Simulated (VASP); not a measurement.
# NiO (Fm-3m) in VASP: a series of runs, part 2 of 2

VASP 6.6.1.

**4. Single point, r2SCAN, collinear spin, ferromagnetic start**

POSCAR

```
NiO
1.0
    0.0000000000      2.1050000000      2.1050000000
    2.1050000000      0.0000000000      2.1050000000
    2.1050000000      2.1050000000      0.0000000000
Ni O
1 1
Direct
    0.0000000000      0.0000000000      0.0000000000
    0.5000000000      0.5000000000      0.5000000000
```

INCAR.step1

```
PREC = Accurate
ENCUT = 660
ISMEAR = -1
SIGMA = 0.1
LREAL = False
LASPH = True
NELM = 200
ISPIN = 2
MAGMOM = 2 0
LMAXMIX = 4
NBANDS = 19
GGA = PE
ALGO = Normal
EDIFF = 1E-5
LWAVE = True
LCHARG = False
GGA_COMPAT = False
```

INCAR.step2

```
PREC = Accurate
ENCUT = 660
EDIFF = 1E-6
ISMEAR = -1
SIGMA = 0.1
LREAL = False
LASPH = True
NELM = 200
ALGO = Normal
ISIF = 2
LWAVE = False
LCHARG = True
ISPIN = 2
MAGMOM = 2 0
LORBIT = 11
LMAXMIX = 4
METAGGA = R2SCAN
LMIXTAU = True
LELF = True
LVHAR = True
NBANDS = 19
ISTART = 1
GGA_COMPAT = False
```

KPOINTS

```
Automatic mesh
0
Gamma
  2 2 2
```

Potentials or basis: VASP PAW PBE potentials, release 64 (Ni, O).

Started as:

```sh
cat potpaw_PBE.64/Ni/POTCAR potpaw_PBE.64/O/POTCAR > POTCAR
cp INCAR.step1 INCAR
mpirun -np 1 vasp_std > vasp.out
cp INCAR.step2 INCAR
mpirun -np 1 vasp_std > vasp.out
```

OUTCAR:

```text
PREC = Accurate
   ENCUT = 660
   EDIFF = 1E-6
   ISMEAR = -1
   LREAL = False
   LASPH = True
   NELM = 200
   ISIF = 2
   ISPIN = 2
   LORBIT = 11
   METAGGA = R2SCAN
   ISTART = 1

 ion  position               nearest neighbor table
   1  0.000  0.000  0.000-   2 2.10   2 2.10   2 2.10   2 2.10   2 2.10   2 2.10
   2  0.500  0.500  0.500-   1 2.10   1 2.10   1 2.10   1 2.10   1 2.10   1 2.10

  LATTYP: Found a face centered cubic cell.
 ALAT       =     4.2100000000

  Lattice vectors:

 A1 = (   0.0000000000,   2.1050000000,   2.1050000000)
 A2 = (   2.1050000000,   0.0000000000,   2.1050000000)
 A3 = (   2.1050000000,   2.1050000000,   0.0000000000)

Analysis of symmetry for initial positions (statically):
=====================================================================
 Subroutine PRICEL returns:
 Original cell was already a primitive cell.

 Routine SETGRP: Setting up the symmetry group for a
 face centered cubic supercell.

 Subroutine GETGRP returns: Found 48 space group operations
 (whereof 48 operations were pure point group operations)
 out of a pool of 48 trial point group operations.

The static configuration has the point symmetry O_h .

Analysis of symmetry for dynamics (positions and initial velocities):
=====================================================================
 Subroutine PRICEL returns:
 Original cell was already a primitive cell.

 Routine SETGRP: Setting up the symmetry group for a
 face centered cubic supercell.

 Subroutine GETGRP returns: Found 48 space group operations
 (whereof 48 operations were pure point group operations)
 out of a pool of 48 trial point group operations.

The dynamic configuration has the point symmetry O_h .

Analysis of structural, dynamic, and magnetic symmetry:
=====================================================================
 Subroutine PRICEL returns:
 Original cell was already a primitive cell.

 Routine SETGRP: Setting up the symmetry group for a
 face centered cubic supercell.

 Subroutine GETGRP returns: Found 48 space group operations
 (whereof 48 operations were pure point group operations)
 out of a pool of 48 trial point group operations.

The overall configuration has the point symmetry O_h .

 Subroutine INISYM returns: Found 48 space group operations
 (whereof 48 operations are pure point group operations),
 and found     1 'primitive' translations

----------------------------------------------------------------------------------------

                                     Primitive cell

  volume of cell :      18.6546

  direct lattice vectors                    reciprocal lattice vectors
     0.000000000  2.105000000  2.105000000    -0.237529691  0.237529691  0.237529691
     2.105000000  0.000000000  2.105000000     0.237529691 -0.237529691  0.237529691
     2.105000000  2.105000000  0.000000000     0.237529691  0.237529691 -0.237529691

  length of vectors
     2.976919549  2.976919549  2.976919549     0.411413493  0.411413493  0.411413493

  position of ions in fractional coordinates (direct lattice)
     0.000000000  0.000000000  0.000000000
     0.500000000  0.500000000  0.500000000

[... 47 lines left out ...]
   ICHARG =      0    charge: 1-file 2-atom 10-const
   ISPIN  =      2    spin polarized calculation?
   LNONCOLLINEAR =      F non collinear calculations
   LSORBIT =      F    spin-orbit coupling
   LASPH  =      T    aspherical Exc in radial PAW
   ENCUT  =  660.0 eV  48.51 Ry    6.96 a.u.   6.24  6.24  6.24*2*pi/ulx,y,z
   NELM   =    200;   NELMIN=  2; NELMDL=  0     # of ELM steps
   EDIFF  = 0.1E-05   stopping-criterion for ELM
   LREAL  =      F    real-space projection
   EDIFFG = 0.1E-04   stopping-criterion for IOM
   NSW    =      0    number of steps for IOM
   IBRION =     -1    ionic relax: 0-MD 1-quasi-New 2-CG
   NFREE  =      0    steps in history (QN), initial steepest desc. (CG)
   ISIF   =      2    stress and relaxation
   ISYM   =      2    0-nonsym 1-usesym 2-fastsym
   POTIM  = 0.5000    time-step for ionic-motion
   TEBEG  =    0.0;   TEEND  =   0.0 temperature during run
   PSTRESS=    0.0 pullay stress
   NELECT =      16.0000    total number of electrons
   NUPDOWN=      -1.0000    fix difference up-down
   EMIN   =  10.00;   EMAX   =-10.00  energy-range for DOS
   EFERMI =   0.00;   METHOD = LEGACY
   ISMEAR =    -1;   SIGMA  =   0.10  broadening in eV -4-tet -1-fermi 0-gaus
   EFERMI_NEDOS =   21; number of points for ismear=-14 and -15
   IALGO  =     38    algorithm
   IMIX   =      4    mixing-type and parameters
     AMIX     =   0.40;   BMIX     =  1.00
     AMIX_MAG =   1.60;   BMIX_MAG =  1.00
  volume/ion in A,a.u.               =       9.33        62.94
  Fermi-wavevector in a.u.,A,eV,Ry     =   1.555438  2.939352 32.917767  2.419388
  Thomas-Fermi vector in A             =   2.659379
   LORBIT       =     11    0 simple, 1 ext, 2 COOP (PROOUT), +10 PAW based schemes
   METAGGA = R2SCAN    functional components
   LHFCALC =     F    Hartree Fock is set to
   AEXX    =    0.0000 exact exchange contribution
   IVDW    =     0    specifies the selected vdW correction
   LEPSILON=     F    determine dielectric tensor
   LRPA    =     F    only Hartree local field effects (RPA)
 spin polarized calculation
  energy-cutoff  :      660.00
  volume of cell :       18.65
 maximum number of plane-waves:       725
 NGX is ok and might be reduce to    28

 number of electron      15.9999998 magnetization       0.0000000

 number of electron      15.9999998 magnetization      -0.0000000

 Free energy of the ion-electron system (eV)
  ---------------------------------------------------
  ext. energy  EPLUGINS =         0.00000000
  ---------------------------------------------------
  free energy    TOTEN  =       -19.58580203 eV

  energy without entropy =      -19.58546649  energy(sigma->0) =      -19.58563426

 E-fermi :   8.0397     XC(G=0): -13.2046

 val. band max:        7.1951624591   @ k =   0.5000   0.5000   0.0000
 cond. band min:       8.9786062643   @ k =   0.5000   0.0000   0.0000
 fundamental gap:      1.7834438052
 Fermi energy:         8.0396927438

 spin component 1

 k-point     1 :       0.0000    0.0000    0.0000
  band No.  band energies     occupation
      1     -14.0166      1.00000
      2       4.1196      1.00000
      3       4.1196      1.00000
      4       4.1196      1.00000
      5       5.6404      1.00000
      6       5.6404      1.00000
[... 42 lines left out ...]
      5       4.7350      1.00000
      6       6.6693      1.00000
[... 11 lines left out ...]
     18      40.6145      0.00000
     19      40.9076      0.00000
 Fermi energy:         8.0396927438

 spin component 2

 k-point     1 :       0.0000    0.0000    0.0000
  band No.  band energies     occupation
      1     -14.0166      1.00000
      2       4.1196      1.00000
      3       4.1196      1.00000
      4       4.1196      1.00000
      5       5.6404      1.00000
      6       5.6404      1.00000
[... 43 lines left out ...]
      6       6.6693      1.00000
[... 11 lines left out ...]
     18      40.6145      0.00000
     19      40.9076      0.00000

------------------------ aborting loop because EDIFF is reached ----------------------------------------

  FORCE on cell =-STRESS in cart. coord.  units (eV):
  Direction    XX          YY          ZZ          XY          YZ          ZX
  --------------------------------------------------------------------------------------
  -------------------------------------------------------------------------------------
  Total       -2.4415048     -2.4415048     -2.4415048     -0.0000000      0.0000000      0.0000000
  in kB     -209.6919999   -209.6919999   -209.6919999     -0.0000000      0.0000000      0.0000000
  external PRESSURE =    -209.6919999 kB  Pullay stress =       0.0000000 kB

 VOLUME and BASIS-vectors are now :
 -----------------------------------------------------------------------------
  energy-cutoff  :      660.00
  volume of cell :       18.65
      direct lattice vectors                 reciprocal lattice vectors
     0.000000000  2.105000000  2.105000000    -0.237529691  0.237529691  0.237529691
     2.105000000  0.000000000  2.105000000     0.237529691 -0.237529691  0.237529691
     2.105000000  2.105000000  0.000000000     0.237529691  0.237529691 -0.237529691

 POSITION                                       TOTAL-FORCE (eV/Angst)
 -----------------------------------------------------------------------------------
      0.00000      0.00000      0.00000         0.000000     -0.000000      0.000000
      2.10500      2.10500      2.10500        -0.000000      0.000000     -0.000000
 -----------------------------------------------------------------------------------
    total drift:                                0.000000      0.000000      0.000000

  FREE ENERGIE OF THE ION-ELECTRON SYSTEM (eV)
  ---------------------------------------------------
  free  energy   TOTEN  =       -19.5858020327 eV

  energy  without entropy=      -19.5854664949  energy(sigma->0) =      -19.58563426

 total charge

# of ion       s       p       d       tot
------------------------------------------
    1        0.250   0.367   8.431   9.048
    2        1.556   3.405   0.000   4.961
--------------------------------------------------
tot          1.806   3.772   8.431  14.009

 magnetization (x)

# of ion       s       p       d       tot
------------------------------------------
    1        0.000   0.000  -0.000  -0.000
    2        0.000   0.000   0.000   0.000
--------------------------------------------------
tot          0.000   0.000  -0.000   0.000
```

Wall time 20 s (1 thread of Intel Xeon 8481C, shared host); peak memory 0.18 GiB.

What came out:

```
Free energy                                           : -19.5858 eV
Pressure                                              : -21.0 GPa
Band gap on the k mesh                                : zero (filled and empty bands overlap)
Net moment                                            : 0.00 μB per cell
Valence electrons inside the program's atomic spheres : Ni 9.05; O 4.96
```

Levels at points of the mesh, in eV from the Fermi level:
Spin up:
```tsv
k point	band 5	band 6	band 7	band 8	band 9	band 10	band 11	band 12	band 13	band 14
(0.00, 0.00, 0.00)	-2.40	-2.40	-2.40	-1.71	-1.71	1.35	17.84	18.97	18.97	18.97
(0.50, 0.00, 0.00)	-1.60	-1.60	-1.27	0.94	0.94	5.54	9.97	14.17	14.17	21.44
(0.50, 0.50, 0.00)	-3.30	-1.37	-1.37	-1.32	-0.84	6.26	10.56	12.26	16.84	16.84
```
Spin down:
```tsv
k point	band 5	band 6	band 7	band 8	band 9	band 10	band 11	band 12	band 13	band 14
(0.00, 0.00, 0.00)	-2.40	-2.40	-2.40	-1.71	-1.71	1.35	17.84	18.97	18.97	18.97
(0.50, 0.00, 0.00)	-1.60	-1.60	-1.27	0.94	0.94	5.54	9.97	14.17	14.17	21.44
(0.50, 0.50, 0.00)	-3.30	-1.37	-1.37	-1.32	-0.84	6.26	10.56	12.26	16.84	16.84
```

Caveat: the k points lie up to 1.29 Å⁻¹ apart, too coarse for converged energies and pressures of a metal; the moments typed at the start vanished in this run; the PAW data sets were made with another functional, which shifts forces and pressure a little; semilocal functionals often make such compounds metallic where correlation or magnetic order opens a gap, which also shifts bond lengths. With open d or f shells a metallic result of r2SCAN can be an artefact of self-interaction; +U or a hybrid may open a gap.

The gap in the log of VASP goes by the Fermi energy; the results here count the filled bands.